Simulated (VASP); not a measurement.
AlN, 4 atoms in the cell. Symmetry: P6_3mc, No. 186, hexagonal system. The conventional cell has a = 3.013 Å, b = 3.013 Å, c = 4.787 Å, α = 90.00°, β = 90.00°, γ = 120.00°. Al (site symmetry 3m) has 4 N at 1.83 to 1.84 Å within 2.4 Å. Within 2.4 Å of N (site symmetry 3m) lie 4 Al at 1.83 to 1.84 Å. 

| Property | Result |
| --- | --- |
| Program | VASP 6.6.1 |
| Task | single point |
| Functional | LDA |
| Potentials or basis | VASP PAW LDA potentials, release 64 (Al, N) |
| Cutoff | 600 eV |
| k mesh | 8 × 8 × 5 |
| Occupations | gaussian, width 0.01 eV |
| Spin | no spin polarisation |
| Dipole correction | no |
| Further INCAR settings | ALGO = Normal; EDIFF = 1e-06; NBANDS = 16 |

Potentials or basis: VASP PAW LDA potentials, release 64 (Al, N).

Run with:

```console
$ cat potpaw_LDA.64/Al/POTCAR potpaw_LDA.64/N/POTCAR > POTCAR
$ mpirun -np 1 vasp_std > vasp.out
```

Hardware: 1 thread of Intel Xeon 8481C, on a shared host.

Task: Estimate the wall time of this run.

Result: It took 18 s on 1 thread of Intel Xeon 8481C, on a shared host, peak memory 0.14 GiB. Counts: scf iterations 12, k points 30.
